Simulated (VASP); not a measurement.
A run of VASP 6.6.1:

Contents of INCAR:

```
PREC = Accurate ; ENCUT = 500
EDIFF = 1E-6 ; ISMEAR = -1
SIGMA = 0.1 ; LREAL = False
LASPH = True ; NELM = 120
ALGO = Normal ; ISIF = 2
LWAVE = False ; LCHARG = False
GGA = CA ; NBANDS = 13
GGA_COMPAT = False
```

Contents of KPOINTS:

```
Automatic mesh
0
Gamma
  12 12 12
```

POSCAR

```
Sn
1.0
   -1.8946520000      1.8946520000      1.8946520000
    1.8946520000     -1.8946520000      1.8946520000
    1.8946520000      1.8946520000     -1.8946520000
Sn
1
Direct
    0.0000000000      0.0000000000      0.0000000000
```

Potentials or basis: VASP PAW LDA potentials, release 64 (Sn_d).

Command:

```sh
$ cat potpaw_LDA.64/Sn_d/POTCAR > POTCAR
$ mpirun -np 1 vasp_std > vasp.out
```

Hardware: 1 thread of Intel Xeon 8481C, with other jobs on the host.

Question: Estimate the wall time of this run.

Answer: Run time: 9.9 s on 1 thread of Intel Xeon 8481C, on a shared host, peak memory 0.14 GiB. Counts: scf iterations 10, k points 72.
